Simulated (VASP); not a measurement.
# LiCl (Fm-3m) in VASP: relaxation of cell and atoms with LDA

Aim: the relaxation of cell and atoms of LiCl with LDA.

Everything below comes from runs of VASP 6.6.1. Logs are shortened: lines on timing, memory, paths and dates and some standing lists are left out, and cuts for length are marked.

**1. The cell of the first run**

It takes space group Fm-3m (No. 225, cubic). The conventional cell has a = 5.084 Å, b = 5.084 Å, c = 5.084 Å, α = 90.00°, β = 90.00°, γ = 90.00°. Within 3.4 Å of Li (site symmetry m-3m) lie 6 Cl at 2.54 Å. Within 3.4 Å of Cl (site symmetry m-3m) lie 6 Li at 2.54 Å.

**2. Relaxation of cell and atoms, LDA**

Contents of INCAR:

```
ALGO = Normal
EDIFF = 1E-7
EDIFFG = -0.002
ENCUT = 750
GGA_COMPAT = False
IBRION = 2
ISIF = 3
ISMEAR = 0
LASPH = True
LCHARG = False
LREAL = False
LWAVE = False
NELM = 120
NELMIN = 4
NSW = 100
PREC = Accurate
SIGMA = 0.02
```

Contents of KPOINTS:

```
k-points
0
Gamma
  6 6 6
```

Contents of POSCAR:

```
LiCl
1.0
    0.0000000000      2.5421223400      2.5421223400
    2.5421223400      0.0000000000      2.5421223400
    2.5421223400      2.5421223400      0.0000000000
Li Cl
1 1
Direct
    0.0000000000      0.0000000000      0.0000000000
    0.5000000000      0.5000000000      0.5000000000
```

Potentials or basis: VASP PAW LDA potentials, release 64 (Li_sv, Cl).

Command:

```sh
cat potpaw_LDA.64/Li_sv/POTCAR potpaw_LDA.64/Cl/POTCAR > POTCAR
mpirun -np 1 vasp_std > vasp.out
```

OUTCAR:

```text
EDIFF = 1E-7
   EDIFFG = -0.002
   ENCUT = 750
   IBRION = 2
   ISIF = 3
   ISMEAR = 0
   LASPH = True
   LREAL = False
   NELM = 120
   NELMIN = 4
   NSW = 100
   PREC = Accurate

 ion  position               nearest neighbor table
   1  0.000  0.000  0.000-   2 2.54   2 2.54   2 2.54   2 2.54   2 2.54   2 2.54
   2  0.500  0.500  0.500-   1 2.54   1 2.54   1 2.54   1 2.54   1 2.54   1 2.54

  LATTYP: Found a face centered cubic cell.
 ALAT       =     5.0842446800

  Lattice vectors:

 A1 = (   0.0000000000,   2.5421223400,   2.5421223400)
 A2 = (   2.5421223400,   0.0000000000,   2.5421223400)
 A3 = (   2.5421223400,   2.5421223400,   0.0000000000)

Analysis of symmetry for initial positions (statically):
=====================================================================
 Subroutine PRICEL returns:
 Original cell was already a primitive cell.

 Routine SETGRP: Setting up the symmetry group for a
 face centered cubic supercell.

 Subroutine GETGRP returns: Found 48 space group operations
 (whereof 48 operations were pure point group operations)
 out of a pool of 48 trial point group operations.

The static configuration has the point symmetry O_h .

Analysis of symmetry for dynamics (positions and initial velocities):
=====================================================================
 Subroutine PRICEL returns:
 Original cell was already a primitive cell.

 Routine SETGRP: Setting up the symmetry group for a
 face centered cubic supercell.

 Subroutine GETGRP returns: Found 48 space group operations
 (whereof 48 operations were pure point group operations)
 out of a pool of 48 trial point group operations.

The dynamic configuration has the point symmetry O_h .

 Subroutine INISYM returns: Found 48 space group operations
 (whereof 48 operations are pure point group operations),
 and found     1 'primitive' translations

----------------------------------------------------------------------------------------

                                     Primitive cell

  volume of cell :      32.8564

  direct lattice vectors                    reciprocal lattice vectors
     0.000000000  2.542122340  2.542122340    -0.196686049  0.196686049  0.196686049
     2.542122340  0.000000000  2.542122340     0.196686049 -0.196686049  0.196686049
     2.542122340  2.542122340  0.000000000     0.196686049  0.196686049 -0.196686049

  length of vectors
     3.595103890  3.595103890  3.595103890     0.340670231  0.340670231  0.340670231

  position of ions in fractional coordinates (direct lattice)
     0.000000000  0.000000000  0.000000000
     0.500000000  0.500000000  0.500000000

  ion indices of the primitive-cell ions
   primitive index   ion index
                 1           1
                 2           2

----------------------------------------------------------------------------------------

 KPOINTS: k-points

Automatic generation of k-mesh.
 Grid dimensions read from file:
 generate k-points for:    6    6    6

 Generating k-lattice:

  Cartesian coordinates                     Fractional coordinates (reciprocal lattice)
    -0.032781008  0.032781008  0.032781008     0.166666667  0.000000000  0.000000000
     0.032781008 -0.032781008  0.032781008     0.000000000  0.166666667  0.000000000
     0.032781008  0.032781008 -0.032781008     0.000000000  0.000000000  0.166666667

  Length of vectors
     0.056778372  0.056778372  0.056778372

  Shift w.r.t. Gamma in fractional coordinates (k-lattice)
     0.000000000  0.000000000  0.000000000

 Subroutine IBZKPT returns following result:
 ===========================================

 Found     16 irreducible k-points:

 Following reciprocal coordinates:
            Coordinates               Weight
  0.000000  0.000000  0.000000      1.000000
  0.166667  0.000000  0.000000      8.000000
  0.333333  0.000000  0.000000      8.000000
  0.500000  0.000000  0.000000      4.000000
  0.166667  0.166667  0.000000      6.000000
  0.333333  0.166667  0.000000     24.000000
[... 8 lines left out ...]
 -0.333333  0.333333  0.166667     24.000000
 -0.333333  0.500000  0.166667     12.000000
   k-points           NKPTS =     16   k-points in BZ     NKDIM =     16   number of bands    NBANDS=      9
   number of dos      NEDOS =    301   number of ions     NIONS =      2
   total plane-waves  NPLWV =  32768
   dimension x,y,z NGX =    32 NGY =   32 NGZ =   32
   dimension x,y,z NGXF=    64 NGYF=   64 NGZF=   64
   ions per type =               1   1
   NGX,Y,Z   is equivalent  to a cutoff of  14.80, 14.80, 14.80 a.u.
   NGXF,Y,Z  is equivalent  to a cutoff of  29.60, 29.60, 29.60 a.u.
 SYSTEM =  unknown system
   PREC   = accura    normal or accurate (medium, high low for compatibility)
   ISTART =      0    job   : 0-new  1-cont  2-samecut
   ICHARG =      2    charge: 1-file 2-atom 10-const
   ISPIN  =      1    spin polarized calculation?
   LNONCOLLINEAR =      F non collinear calculations
   LSORBIT =      F    spin-orbit coupling
   LASPH  =      T    aspherical Exc in radial PAW
   ENCUT  =  750.0 eV  55.12 Ry    7.42 a.u.   8.03  8.03  8.03*2*pi/ulx,y,z
   NELM   =    120;   NELMIN=  4; NELMDL= -5     # of ELM steps
   EDIFF  = 0.1E-06   stopping-criterion for ELM
   LREAL  =      F    real-space projection
   EDIFFG = -.2E-02   stopping-criterion for IOM
   NSW    =    100    number of steps for IOM
   IBRION =      2    ionic relax: 0-MD 1-quasi-New 2-CG
   NFREE  =      1    steps in history (QN), initial steepest desc. (CG)
   ISIF   =      3    stress and relaxation
   ISYM   =      2    0-nonsym 1-usesym 2-fastsym
   POTIM  = 0.5000    time-step for ionic-motion
   TEBEG  =    0.0;   TEEND  =   0.0 temperature during run
   PSTRESS=    0.0 pullay stress
   NELECT =      10.0000    total number of electrons
   NUPDOWN=      -1.0000    fix difference up-down
   EMIN   =  10.00;   EMAX   =-10.00  energy-range for DOS
   EFERMI =   0.00;   METHOD = LEGACY
   ISMEAR =     0;   SIGMA  =   0.02  broadening in eV -4-tet -1-fermi 0-gaus
   EFERMI_NEDOS =   21; number of points for ismear=-14 and -15
   IALGO  =     38    algorithm
   IMIX   =      4    mixing-type and parameters
     AMIX     =   0.40;   BMIX     =  1.00
     AMIX_MAG =   1.60;   BMIX_MAG =  1.00
  volume/ion in A,a.u.               =      16.43       110.86
  Fermi-wavevector in a.u.,A,eV,Ry     =   1.101206  2.080977 16.499154  1.212654
  Thomas-Fermi vector in A             =   2.237629
   LORBIT       =      0    0 simple, 1 ext, 2 COOP (PROOUT), +10 PAW based schemes
   GGA     = CA    functional components
   LHFCALC =     F    Hartree Fock is set to
   AEXX    =    0.0000 exact exchange contribution
   IVDW    =     0    specifies the selected vdW correction
   LEPSILON=     F    determine dielectric tensor
   LRPA    =     F    only Hartree local field effects (RPA)
 conjugate gradient relaxation of ions
 non-spin polarized calculation
 Gauss-broadening in eV      SIGMA  =   0.02
  energy-cutoff  :      750.00
  volume of cell :       32.86
 maximum number of plane-waves:      1544
   NGX = 17   NGY = 17   NGZ = 17

--------------------------------------- Ionic step        1  -------------------------------------------

 number of electron      10.0000000 magnetization

 number of electron       9.9999999 magnetization

 Free energy of the ion-electron system (eV)
  ---------------------------------------------------
  ext. energy  EPLUGINS =         0.00000000
  ---------------------------------------------------
  free energy    TOTEN  =        -8.07533133 eV

  energy without entropy =       -8.07533133  energy(sigma->0) =       -8.07533133

------------------------ aborting loop because EDIFF is reached ----------------------------------------

  FORCE on cell =-STRESS in cart. coord.  units (eV):
  Direction    XX          YY          ZZ          XY          YZ          ZX
  --------------------------------------------------------------------------------------
  -------------------------------------------------------------------------------------
  Total       -0.5260839     -0.5260839     -0.5260839     -0.0000000      0.0000000      0.0000000
  in kB      -25.6534767    -25.6534767    -25.6534767     -0.0000000      0.0000000      0.0000000
  external PRESSURE =     -25.6534767 kB  Pullay stress =       0.0000000 kB

 VOLUME and BASIS-vectors are now :
 -----------------------------------------------------------------------------
  energy-cutoff  :      750.00
  volume of cell :       32.86
      direct lattice vectors                 reciprocal lattice vectors
     0.000000000  2.542122340  2.542122340    -0.196686049  0.196686049  0.196686049
     2.542122340  0.000000000  2.542122340     0.196686049 -0.196686049  0.196686049
     2.542122340  2.542122340  0.000000000     0.196686049  0.196686049 -0.196686049
[... 73 lines left out ...]
 POSITION                                       TOTAL-FORCE (eV/Angst)
 -----------------------------------------------------------------------------------
      0.00000      0.00000      0.00000         0.000000      0.000000      0.000000
      2.48302      2.48302      2.48302        -0.000000     -0.000000     -0.000000
 -----------------------------------------------------------------------------------
    total drift:                               -0.000000     -0.000000      0.000000

  FREE ENERGIE OF THE ION-ELECTRON SYSTEM (eV)
  ---------------------------------------------------
  free  energy   TOTEN  =        -8.0949984094 eV

  energy  without entropy=       -8.0949984094  energy(sigma->0) =       -8.09499841

--------------------------------------- Ionic step        4  -------------------------------------------

 number of electron       9.9999999 magnetization

 Free energy of the ion-electron system (eV)
  ---------------------------------------------------
  ext. energy  EPLUGINS =         0.00000000
  ---------------------------------------------------
  free energy    TOTEN  =        -8.09501722 eV

  energy without entropy =       -8.09501722  energy(sigma->0) =       -8.09501722

 E-fermi :   1.3510     XC(G=0):  -9.5929

 val. band max:        1.2592151432   @ k =   0.0000   0.0000   0.0000
 cond. band min:       7.7742787049   @ k =   0.5000   0.0000   0.0000
 fundamental gap:      6.5150635617
 Fermi energy:         1.3510128050

 k-point     1 :       0.0000    0.0000    0.0000
  band No.  band energies     occupation
      1     -41.0708      2.00000
      2     -12.4497      2.00000
      3       1.2592      2.00000
      4       1.2592      2.00000
      5       1.2592      2.00000
      6       7.8750      0.00000
      7      13.0735      0.00000
      8      13.0735      0.00000
      9      13.0735      0.00000

 k-point     2 :       0.1667    0.0000    0.0000
  band No.  band energies     occupation
      1     -41.0694      2.00000
      2     -12.2856      2.00000
      3       0.2434      2.00000
      4       1.1752      2.00000
      5       1.1752      2.00000
      6       8.5157      0.00000
      7      12.1174      0.00000
      8      12.6597      0.00000
      9      12.6597      0.00000
[... 188 lines left out ...]
 POSITION                                       TOTAL-FORCE (eV/Angst)
 -----------------------------------------------------------------------------------
      0.00000      0.00000      0.00000        -0.000000      0.000000      0.000000
      2.48112      2.48112      2.48112         0.000000      0.000000     -0.000000
 -----------------------------------------------------------------------------------
    total drift:                               -0.000000     -0.000000      0.000000

  FREE ENERGIE OF THE ION-ELECTRON SYSTEM (eV)
  ---------------------------------------------------
  free  energy   TOTEN  =        -8.0950172202 eV

  energy  without entropy=       -8.0950172202  energy(sigma->0) =       -8.09501722

 reached required accuracy - stopping structural energy minimisation
```

Wall time 12 s (1 thread of Intel Xeon 8481C, shared host); peak memory 0.15 GiB.

Results:

```
Free energy                           : -8.0950 eV
Relaxed volume                        : 15.27 Å³/atom
Relaxed cell                          : a = 3.509 Å, b = 3.509 Å, c = 3.509 Å, α = 60.00°, β = 60.00°, γ = 60.00°
Space group after relaxing (to 0.1 Å) : Fm-3m (No. 225)
Energy gained by relaxing             : 9.8 meV/atom
Ionic steps                           : 4
Pressure after relaxing               : 0.0 GPa
Band gap on the k mesh                : 6.52 eV (least direct gap 6.62 eV)
```

The path:
```
step  energy change (eV)  largest force (eV/Å)  pressure (GPa)  volume (Å³)
   1              0.0000                0.0000           -2.57        32.86
   2             -0.0151                0.0000           -1.32        31.62
   3             -0.0197                0.0000           -0.09        30.62
   4             -0.0197                0.0000            0.01        30.55
```

Final structure:
```yaml
crystal:
  lattice:
    - [0.00000, 2.48112, 2.48112]
    - [2.48112, 0.00000, 2.48112]
    - [2.48112, 2.48112, 0.00000]
  atoms:
    - { symbol: Li, position: [0.00000, 0.00000, 0.00000] }
    - { symbol: Cl, position: [0.50000, 0.50000, 0.50000] }
```
